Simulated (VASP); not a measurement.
# CaSc2 (Fm-3m) in VASP: further runs

Runs on CaSc2. Level: PBE. Tasks: single point, relaxation of cell and atoms.

All numbers are computed with VASP 6.6.1; they aren't measurements. Logs are shortened: lines on timing, memory, paths and dates and some standing lists are left out, and cuts for length are marked.

### Step 1. The cell of the first run

It takes space group Fm-3m (No. 225, cubic). The conventional cell has a = 7.457 Å, b = 7.457 Å, c = 7.457 Å, α = 90.00°, β = 90.00°, γ = 90.00°. Within 4.2 Å of Ca (site symmetry m-3m) lie 8 Sc at 3.23 Å. Sc (site symmetry -43m) has 4 Ca at 3.23 Å and 6 Sc at 3.73 Å within 4.2 Å.

The cell was generated, and may not be a known phase.

### Step 2. Single point, PBE

INCAR

```
SYSTEM = CaSc2
PREC     = Accurate       ! precision mode
ENCUT    = 520            ! plane-wave cutoff, eV
EDIFF    = 1E-6           ! SCF threshold, eV
ISMEAR   = 0              ! smearing method
SIGMA    = 0.1            ! smearing width, eV
LREAL    = .False.        ! projectors in reciprocal space
LASPH    = .True.         ! aspherical terms in the spheres
NELM     = 100            ! most SCF steps
ALGO     = Normal         ! electronic algorithm
ISIF     = 2              ! what is computed and relaxed
LWAVE    = .False.        ! write WAVECAR
LCHARG   = .True.         ! write CHGCAR
GGA      = PE             ! functional
LELF     = .True.         ! ELF
LVHAR    = .True.       
NBANDS   = 23             ! bands
```

KPOINTS

```
Automatic mesh
0
Gamma
  12 12 12
  0 0 0
```

POSCAR

```
CaSc2
1.0
    0.0000000000      3.7285954884      3.7285954884
    3.7285954884      0.0000000000      3.7285954884
    3.7285954884      3.7285954884      0.0000000000
Ca Sc
1 2
Direct
    0.0000000000      0.0000000000      0.0000000000
    0.2500000000      0.2500000000      0.2500000000
    0.7500000000      0.7500000000      0.7500000000
```

Potentials or basis: VASP PAW PBE potentials, release 64 (Ca_sv, Sc_sv).

Run with:

```console
cat potpaw_PBE.64/Ca_sv/POTCAR potpaw_PBE.64/Sc_sv/POTCAR > POTCAR
mpirun -np 1 vasp_std > vasp.out
```

OUTCAR:

```text
SYSTEM = CaSc2
   PREC = Accurate
   ENCUT = 520
   EDIFF = 1E-6
   ISMEAR = 0
   LREAL = .False.
   LASPH = .True.
   NELM = 100
   ISIF = 2
   GGA = PE

 ion  position               nearest neighbor table
   1  0.000  0.000  0.000-   3 3.23   3 3.23   3 3.23   2 3.23   3 3.23   2 3.23   2 3.23   2 3.23

   2  0.250  0.250  0.250-   1 3.23   1 3.23   1 3.23   1 3.23
   3  0.750  0.750  0.750-   1 3.23   1 3.23   1 3.23   1 3.23

  LATTYP: Found a face centered cubic cell.
 ALAT       =     7.4571909768

  Lattice vectors:

 A1 = (   0.0000000000,   3.7285954884,   3.7285954884)
 A2 = (   3.7285954884,   0.0000000000,   3.7285954884)
 A3 = (   3.7285954884,   3.7285954884,   0.0000000000)

Analysis of symmetry for initial positions (statically):
=====================================================================
 Subroutine PRICEL returns:
 Original cell was already a primitive cell.

 Routine SETGRP: Setting up the symmetry group for a
 face centered cubic supercell.

 Subroutine GETGRP returns: Found 48 space group operations
 (whereof 48 operations were pure point group operations)
 out of a pool of 48 trial point group operations.

The static configuration has the point symmetry O_h .

Analysis of symmetry for dynamics (positions and initial velocities):
=====================================================================
 Subroutine PRICEL returns:
 Original cell was already a primitive cell.

 Routine SETGRP: Setting up the symmetry group for a
 face centered cubic supercell.

 Subroutine GETGRP returns: Found 48 space group operations
 (whereof 48 operations were pure point group operations)
 out of a pool of 48 trial point group operations.

The dynamic configuration has the point symmetry O_h .

 Subroutine INISYM returns: Found 48 space group operations
 (whereof 48 operations are pure point group operations),
 and found     1 'primitive' translations

----------------------------------------------------------------------------------------

                                     Primitive cell

  volume of cell :     103.6730

  direct lattice vectors                    reciprocal lattice vectors
     0.000000000  3.728595488  3.728595488    -0.134098752  0.134098752  0.134098752
     3.728595488  0.000000000  3.728595488     0.134098752 -0.134098752  0.134098752
     3.728595488  3.728595488  0.000000000     0.134098752  0.134098752 -0.134098752

  length of vectors
     5.273030308  5.273030308  5.273030308     0.232265851  0.232265851  0.232265851

  position of ions in fractional coordinates (direct lattice)
     0.000000000  0.000000000  0.000000000
     0.250000000  0.250000000  0.250000000
     0.750000000  0.750000000  0.750000000

  ion indices of the primitive-cell ions
   primitive index   ion index
                 1           1
                 2           2
                 3           3

----------------------------------------------------------------------------------------

 KPOINTS: Automatic mesh

Automatic generation of k-mesh.
 Grid dimensions read from file:
 generate k-points for:   12   12   12

 Generating k-lattice:

  Cartesian coordinates                     Fractional coordinates (reciprocal lattice)
    -0.011174896  0.011174896  0.011174896     0.083333333  0.000000000  0.000000000
     0.011174896 -0.011174896  0.011174896     0.000000000  0.083333333  0.000000000
     0.011174896  0.011174896 -0.011174896     0.000000000  0.000000000  0.083333333

  Length of vectors
     0.019355488  0.019355488  0.019355488

  Shift w.r.t. Gamma in fractional coordinates (k-lattice)
     0.000000000  0.000000000  0.000000000

 Subroutine IBZKPT returns following result:
 ===========================================

 Found     72 irreducible k-points:

 Following reciprocal coordinates:
            Coordinates               Weight
  0.000000  0.000000  0.000000      1.000000
  0.083333  0.000000  0.000000      8.000000
  0.166667  0.000000  0.000000      8.000000
  0.250000  0.000000  0.000000      8.000000
  0.333333  0.000000  0.000000      8.000000
  0.416667  0.000000  0.000000      8.000000
[... 16 lines left out ...]
  0.500000  0.166667  0.000000     24.000000
 -0.416667  0.166667  0.000000     24.000000
 [... further k-points ...]
   k-points           NKPTS =     72   k-points in BZ     NKDIM =     72   number of bands    NBANDS=     23
   number of dos      NEDOS =    301   number of ions     NIONS =      3
   total plane-waves  NPLWV =  64000
   dimension x,y,z NGX =    40 NGY =   40 NGZ =   40
   dimension x,y,z NGXF=    80 NGYF=   80 NGZF=   80
   ions per type =               1   2
   NGX,Y,Z   is equivalent  to a cutoff of  12.61, 12.61, 12.61 a.u.
   NGXF,Y,Z  is equivalent  to a cutoff of  25.22, 25.22, 25.22 a.u.
 SYSTEM =  CaSc2
   PREC   = accura    normal or accurate (medium, high low for compatibility)
   ISTART =      0    job   : 0-new  1-cont  2-samecut
   ICHARG =      2    charge: 1-file 2-atom 10-const
   ISPIN  =      1    spin polarized calculation?
   LNONCOLLINEAR =      F non collinear calculations
   LSORBIT =      F    spin-orbit coupling
   LASPH  =      T    aspherical Exc in radial PAW
   ENCUT  =  520.0 eV  38.22 Ry    6.18 a.u.   9.80  9.80  9.80*2*pi/ulx,y,z
   NELM   =    100;   NELMIN=  2; NELMDL= -5     # of ELM steps
   EDIFF  = 0.1E-05   stopping-criterion for ELM
   LREAL  =      F    real-space projection
   EDIFFG = 0.1E-04   stopping-criterion for IOM
   NSW    =      0    number of steps for IOM
   IBRION =     -1    ionic relax: 0-MD 1-quasi-New 2-CG
   NFREE  =      0    steps in history (QN), initial steepest desc. (CG)
   ISIF   =      2    stress and relaxation
   ISYM   =      2    0-nonsym 1-usesym 2-fastsym
   POTIM  = 0.5000    time-step for ionic-motion
   TEBEG  =    0.0;   TEEND  =   0.0 temperature during run
   PSTRESS=    0.0 pullay stress
   NELECT =      32.0000    total number of electrons
   NUPDOWN=      -1.0000    fix difference up-down
   EMIN   =  10.00;   EMAX   =-10.00  energy-range for DOS
   EFERMI =   0.00;   METHOD = LEGACY
   ISMEAR =     0;   SIGMA  =   0.10  broadening in eV -4-tet -1-fermi 0-gaus
   EFERMI_NEDOS =   21; number of points for ismear=-14 and -15
   IALGO  =     38    algorithm
   IMIX   =      4    mixing-type and parameters
     AMIX     =   0.40;   BMIX     =  1.00
     AMIX_MAG =   1.60;   BMIX_MAG =  1.00
  volume/ion in A,a.u.               =      34.56       233.21
  Fermi-wavevector in a.u.,A,eV,Ry     =   1.106376  2.090748 16.654465  1.224069
  Thomas-Fermi vector in A             =   2.242876
   LORBIT       =      0    0 simple, 1 ext, 2 COOP (PROOUT), +10 PAW based schemes
   GGA     = PE    functional components
   LHFCALC =     F    Hartree Fock is set to
   AEXX    =    0.0000 exact exchange contribution
   IVDW    =     0    specifies the selected vdW correction
   LEPSILON=     F    determine dielectric tensor
   LRPA    =     F    only Hartree local field effects (RPA)
 non-spin polarized calculation
 Gauss-broadening in eV      SIGMA  =   0.10
  energy-cutoff  :      520.00
  volume of cell :      103.67
 maximum number of plane-waves:      2826
   NGX = 19   NGY = 19   NGZ = 19

 number of electron      32.0000004 magnetization

 Free energy of the ion-electron system (eV)
  ---------------------------------------------------
  ext. energy  EPLUGINS =         0.00000000
  ---------------------------------------------------
  free energy    TOTEN  =       -11.46982601 eV

  energy without entropy =      -11.44311959  energy(sigma->0) =      -11.45647280

 E-fermi :   2.0415     XC(G=0):  -8.4307

 val. band max:        2.0407038259   @ k =   0.3333   0.2500   0.0000
 cond. band min:       2.0423243120   @ k =   0.4167   0.0833   0.0000
 fundamental gap:      0.0016204861
 Fermi energy:         2.0415459475

 k-point     1 :       0.0000    0.0000    0.0000
  band No.  band energies     occupation
      1     -48.1776      2.00000
      2     -48.1675      2.00000
      3     -38.9004      2.00000
      4     -26.8084      2.00000
      5     -26.8084      2.00000
      6     -26.8084      2.00000
[... 15 lines left out ...]
     22       4.4203      0.00000
     23       4.4206      0.00000

 k-point     2 :       0.0833    0.0000    0.0000
  band No.  band energies     occupation
      1     -48.1775      2.00000
      2     -48.1677      2.00000
      3     -38.9004      2.00000
      4     -26.8079      2.00000
      5     -26.8077      2.00000
      6     -26.8077      2.00000
[... 15 lines left out ...]
     22       4.2666      0.00000
     23       4.2892      0.00000

 k-point     3 :       0.1667    0.0000    0.0000
  band No.  band energies     occupation
      1     -48.1769      2.00000
      2     -48.1682      2.00000
      3     -38.9005      2.00000
      4     -26.8063      2.00000
      5     -26.8058      2.00000
      6     -26.8058      2.00000
[... 15 lines left out ...]
     22       4.0524      0.00000
     23       4.0689      0.00000

 k-point     4 :       0.2500    0.0000    0.0000
  band No.  band energies     occupation
      1     -48.1761      2.00000
      2     -48.1690      2.00000
      3     -38.9006      2.00000
      4     -26.8035      2.00000
      5     -26.8026      2.00000
      6     -26.8026      2.00000
[... 15 lines left out ...]
     22       3.8023      0.00000
     23       3.8613      0.00000

 k-point     5 :       0.3333    0.0000    0.0000
  band No.  band energies     occupation
      1     -48.1750      2.00000
      2     -48.1700      2.00000
      3     -38.9006      2.00000
      4     -26.7994      2.00000
      5     -26.7985      2.00000
      6     -26.7985      2.00000
[... 15 lines left out ...]
     22       3.5943      0.00000
     23       3.6436      0.00000

 k-point     6 :       0.4167    0.0000    0.0000
  band No.  band energies     occupation
      1     -48.1738      2.00000
      2     -48.1712      2.00000
      3     -38.9007      2.00000
      4     -26.7942      2.00000
      5     -26.7937      2.00000
      6     -26.7937      2.00000
[... 15 lines left out ...]
     22       3.3955      0.00000
     23       3.4454      0.00000

 k-point     7 :       0.5000    0.0000    0.0000
  band No.  band energies     occupation
      1     -48.1725      2.00000
      2     -48.1725      2.00000
      3     -38.9007      2.00000
      4     -26.7892      2.00000
      5     -26.7892      2.00000
      6     -26.7889      2.00000
[... 353 lines left out ...]
     22       3.9531      0.00000
     23       3.9874      0.00000

 k-point    21 :       0.3333    0.1667    0.0000
  band No.  band energies     occupation
      1     -48.1754      2.00000
      2     -48.1696      2.00000
      3     -38.9006      2.00000
      4     -26.8089      2.00000
      5     -26.8089      2.00000
      6     -26.7920      2.00000
[... 15 lines left out ...]
     22       3.6863      0.00000
     23       3.7432      0.00000

 k-point    22 :       0.4167    0.1667    0.0000
  band No.  band energies     occupation
      1     -48.1745      2.00000
      2     -48.1706      2.00000
      3     -38.9007      2.00000
      4     -26.8061      2.00000
      5     -26.8059      2.00000
      6     -26.7980      2.00000
[... 15 lines left out ...]
     22       3.4725      0.00000
     23       3.5000      0.00000

 k-point    23 :       0.5000    0.1667    0.0000
  band No.  band energies     occupation
      1     -48.1733      2.00000
      2     -48.1717      2.00000
      3     -38.9008      2.00000
      4     -26.8037      2.00000
      5     -26.8019      2.00000
      6     -26.8012      2.00000
[... 15 lines left out ...]
     22       3.3261      0.00000
     23       3.3697      0.00000

 k-point    24 :      -0.4167    0.1667    0.0000
  band No.  band energies     occupation
      1     -48.1728      2.00000
      2     -48.1722      2.00000
      3     -38.9008      2.00000
      4     -26.8080      2.00000
      5     -26.7968      2.00000
      6     -26.7958      2.00000
[... 15 lines left out ...]
     22       3.3426      0.00000
     23       3.3661      0.00000

 [... further k-points ...]

------------------------ aborting loop because EDIFF is reached ----------------------------------------

  FORCE on cell =-STRESS in cart. coord.  units (eV):
  Direction    XX          YY          ZZ          XY          YZ          ZX
  --------------------------------------------------------------------------------------
  -------------------------------------------------------------------------------------
  Total        0.0004200      0.0004200      0.0004200     -0.0000000     -0.0000000     -0.0000000
  in kB        0.0064903      0.0064903      0.0064903     -0.0000000     -0.0000000     -0.0000000
  external PRESSURE =       0.0064903 kB  Pullay stress =       0.0000000 kB

 VOLUME and BASIS-vectors are now :
 -----------------------------------------------------------------------------
  energy-cutoff  :      520.00
  volume of cell :      103.67
      direct lattice vectors                 reciprocal lattice vectors
     0.000000000  3.728595488  3.728595488    -0.134098752  0.134098752  0.134098752
     3.728595488  0.000000000  3.728595488     0.134098752 -0.134098752  0.134098752
     3.728595488  3.728595488  0.000000000     0.134098752  0.134098752 -0.134098752

 POSITION                                       TOTAL-FORCE (eV/Angst)
 -----------------------------------------------------------------------------------
      0.00000      0.00000      0.00000        -0.000000     -0.000000     -0.000000
      1.86430      1.86430      1.86430        -0.000000     -0.000000     -0.000000
      5.59289      5.59289      5.59289         0.000000      0.000000      0.000000
 -----------------------------------------------------------------------------------
    total drift:                               -0.000000     -0.000000      0.000000

  FREE ENERGIE OF THE ION-ELECTRON SYSTEM (eV)
  ---------------------------------------------------
  free  energy   TOTEN  =       -11.4698260083 eV

  energy  without entropy=      -11.4431195932  energy(sigma->0) =      -11.45647280
```

Run time: 4 min. Hardware: 1 thread of Intel Xeon Platinum 8488C (Sapphire Rapids), shared host; peak memory 0.34 GiB.

What came out:

```yaml
Free_energy: -11.4698 eV
Pressure: 0.0 GPa
Band_gap_on_the_k_mesh: zero (bands 16 and 17 overlap by 0.19 eV)
```

Levels at points of the mesh, in eV from the Fermi level:
```tsv
k point	band 14	band 15	band 16	band 17	band 18	band 19
(0.00, 0.00, 0.00)	-0.39	-0.39	0.10	0.10	0.10	1.06
(0.50, 0.00, 0.00)	-1.81	0.06	0.06	0.45	0.45	0.53
(0.50, 0.50, 0.00)	-1.20	-0.86	-0.77	0.29	0.88	0.88
```

### Step 3. Relaxation of cell and atoms, PBE

This run uses another cell than the first one, of 34.32 Å³/atom.

INCAR

```
SYSTEM = CaSc2
PREC = Accurate ; ENCUT = 600
EDIFF = 1E-6 ; ISMEAR = 0
SIGMA = 0.1 ; LREAL = .False.
LASPH = .True. ; NELM = 100
ALGO = Normal ; ISIF = 3
LWAVE = .False. ; LCHARG = .False.
GGA = PE ; IBRION = 2
NSW = 100 ; EDIFFG = -0.01
```

KPOINTS is that of step 2.

POSCAR

```
CaSc2
1.0
    0.0000000000      3.7198991234      3.7198991234
    3.7198991234      0.0000000000      3.7198991234
    3.7198991234      3.7198991234      0.0000000000
Ca Sc
1 2
Direct
    0.0000000000      0.0000000000      0.0000000000
    0.2500000000      0.2500000000      0.2500000000
    0.7500000000      0.7500000000      0.7500000000
```

Potentials or basis: VASP PAW PBE potentials, release 64 (Ca_sv, Sc_sv).

Run with:

```console
cat potpaw_PBE.64/Ca_sv/POTCAR potpaw_PBE.64/Sc_sv/POTCAR > POTCAR
mpirun -np 1 vasp_std > vasp.out
```

OUTCAR:

```text
SYSTEM = CaSc2
   PREC = Accurate
   ENCUT = 600
   EDIFF = 1E-6
   ISMEAR = 0
   LREAL = .False.
   LASPH = .True.
   NELM = 100
   ISIF = 3
   GGA = PE
   IBRION = 2
   NSW = 100
   EDIFFG = -0.01

 ion  position               nearest neighbor table
   1  0.000  0.000  0.000-   2 3.22   3 3.22   3 3.22   3 3.22   3 3.22   2 3.22   2 3.22   2 3.22

   2  0.250  0.250  0.250-   1 3.22   1 3.22   1 3.22   1 3.22
   3  0.750  0.750  0.750-   1 3.22   1 3.22   1 3.22   1 3.22

[... 797 lines left out ...]
  Direction    XX          YY          ZZ          XY          YZ          ZX
  --------------------------------------------------------------------------------------
  -------------------------------------------------------------------------------------
  Total        0.0281006      0.0281006      0.0281006     -0.0000000     -0.0000000     -0.0000000
  in kB        0.4346786      0.4346786      0.4346786     -0.0000000     -0.0000000     -0.0000000
  external PRESSURE =       0.4346786 kB  Pullay stress =       0.0000000 kB

 VOLUME and BASIS-vectors are now :
 -----------------------------------------------------------------------------
  energy-cutoff  :      600.00
  volume of cell :      103.58
      direct lattice vectors                 reciprocal lattice vectors
    -0.000000000  3.727427247  3.727427247    -0.134140780  0.134140780  0.134140780
     3.727427247 -0.000000000  3.727427247     0.134140780 -0.134140780  0.134140780
     3.727427247  3.727427247  0.000000000     0.134140780  0.134140780 -0.134140780

 POSITION                                       TOTAL-FORCE (eV/Angst)
 -----------------------------------------------------------------------------------
      3.72743      3.72743      0.00000         0.000000      0.000000      0.000000
      1.86371      1.86371      1.86371        -0.000000     -0.000000     -0.000000
      5.59114      5.59114      5.59114         0.000000      0.000000      0.000000
 -----------------------------------------------------------------------------------
    total drift:                               -0.000000     -0.000000     -0.000000

  FREE ENERGIE OF THE ION-ELECTRON SYSTEM (eV)
  ---------------------------------------------------
  free  energy   TOTEN  =       -11.4698056302 eV

  energy  without entropy=      -11.4431138304  energy(sigma->0) =      -11.45645973

 reached required accuracy - stopping structural energy minimisation
```

CONTCAR:

```text
CaSc2
   1.00000000000000
    -0.0000000000000000    3.7274272469221477    3.7274272469221477
     3.7274272469221477   -0.0000000000000000    3.7274272469221477
     3.7274272469221477    3.7274272469221477    0.0000000000000000
  Ca              Sc
     1     2
Direct
     0.0000000000000000    0.0000000000000000    1.0000000000000000
     0.2500000000000000    0.2500000000000000    0.2500000000000000
     0.7500000000000000    0.7500000000000000    0.7500000000000000

  0.00000000E+00  0.00000000E+00  0.00000000E+00
  0.00000000E+00  0.00000000E+00  0.00000000E+00
  0.00000000E+00  0.00000000E+00  0.00000000E+00
```

It took 6.6 min on 1 thread of Intel Xeon Platinum 8488C (Sapphire Rapids), shared host; peak memory 0.39 GiB.

Results:

```yaml
Free_energy: -11.4698 eV
Relaxed_volume: 34.53 Å³/atom
Relaxed_cell: a = 5.271 Å, b = 5.271 Å, c = 5.271 Å, α = 60.00°, β = 60.00°, γ = 60.00°
Space_group_after_relaxing_to_0.1_Å: Fm-3m (No. 225)
Energy_gained_by_relaxing: 0.2 meV/atom
Ionic_steps: 2
Pressure_after_relaxing: 0.0 GPa
Band_gap_on_the_k_mesh: zero (bands 16 and 17 overlap by 0.19 eV)
```

Step by step:
```csv
step,energy change (eV),largest force (eV/Å),pressure (GPa),volume (Å³)
1,0.0000,0.0000,0.20,102.95
2,-0.0005,0.0000,0.04,103.58
```

Final structure:
```xyz
3
Lattice="0.0000 3.7274 3.7274 3.7274 0.0000 3.7274 3.7274 3.7274 0.0000" Properties=species:S:1:pos:R:3 pbc="T T T"
Ca    3.7274    3.7274    0.0000
Sc    1.8637    1.8637    1.8637
Sc    5.5911    5.5911    5.5911
```

(Continued in part 2 of 2.)

The gap in the log of VASP goes by the Fermi energy; the results here count the filled bands.